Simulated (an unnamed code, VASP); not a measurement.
**BAs in VASP and in the unnamed code**

POSCAR

```
BAs
1.0
    0.0000000000      2.5832705719      2.2005638205
    2.5832705719      0.0000000000      2.2005638205
    2.5832705719      2.5832705719      0.0000000000
B As
1 1
Direct
    0.0000000000      0.0000000000      0.0000000000
    0.7500000000      0.7500000000      0.7500000000
```

Contents of INCAR.step1:

```
SYSTEM = BAs
ALGO = Normal ; EDIFF = 1E-4
ENCUT = 520 ; GGA = PE
ISMEAR = 0 ; LASPH = .True.
LCHARG = .False. ; LREAL = .False.
LWAVE = .True. ; NBANDS = 11
NELM = 100 ; PREC = Accurate
SIGMA = 0.05
```

INCAR.step2

```
SYSTEM = BAs
ALGO = Normal ; EDIFF = 1E-6
ENCUT = 520 ; ISIF = 2
ISMEAR = 0 ; ISTART = 1
LASPH = .True. ; LCHARG = .False.
LMIXTAU = .True. ; LREAL = .False.
LWAVE = .False. ; METAGGA = R2SCAN
NBANDS = 11 ; NELM = 100
PREC = Accurate ; SIGMA = 0.05
```

KPOINTS

```
k-points
0
Gamma
  10 10 10
  0 0 0
```

Input for the unnamed code:

```yaml
crystal:
  lattice:
    - [0.0, 2.5832705719, 2.2005638205]
    - [2.5832705719, 0.0, 2.2005638205]
    - [2.5832705719, 2.5832705719, 0.0]
  atoms:
    - { symbol: B, position: [0.0, 0.0, 0.0] }
    - { symbol: As, position: [0.75, 0.75, 0.75] }
basis:
  ecutwfc: 500
kpoints:
  mp_grid: { grid: [10, 10, 10] }
hamiltonian:
  xc: r2scan
scf:
  occupations: { method: gaussian, width: 0.05 }
output:
  forces: true
  stress: true
  eigenvalues: true
```

Change from the starting cell: strain +0.080 along x and y, -0.080 along z, atoms carried along.

Alike in both runs: task single point; functional r2SCAN; k mesh 10 × 10 × 10; occupations gaussian, width 0.05 eV; no spin polarisation.

|  | VASP | unnamed code |
| --- | --- | --- |
| version | VASP 6.6.1 | unnamed code |
| potentials or method | VASP PAW PBE potentials, release 64 (B, As) | scalar-relativistic, plane waves, PAW |
| plane-wave cutoff (eV) | 520 | 500 |
| valence electrons in the cell | 8 | 18 |

The unnamed code gave:

```
gap on the k mesh at the Fermi level (eV)                     : none
pressure (GPa)                                                : -8.7
traceless stress, the component that is largest in VASP (GPa) : 16.86
```

What did VASP give for the same quantities?

gap on the k mesh at the Fermi level (eV): none; pressure (GPa): -8.6; traceless stress, the component that is largest in VASP (GPa): 16.84.

VASP's potentials were made for PBE, not for r2SCAN. A gap of «none» marks a metal or a gap that the smearing closes. VASP's potentials hold 8 valence electrons a cell and the unnamed code's 18, so a difference there can come from the potentials and not from the codes.

Cost of the runs:

|  | VASP | unnamed code |
| --- | --- | --- |
| wall time | not given | 5.8 s |
| run on | 1 core | 2 threads |
| processor | AMD EPYC 7R13 (Zen 3) | Intel Xeon Platinum 8259CL (Skylake/Cascade Lake) |
| launch command | `mpirun -np 1 vasp_std > vasp.out` | `dft run input.yaml --threads 2 --pin off --max-ram 5120MiB --backend cpu --events-out ev --progress --plain --runs-dir out` |

Each time is that of a single run on a shared host, so it is rough. A run may also have computed things that aren't shown. The unnamed code was a development build. These times show the scale of the cost.
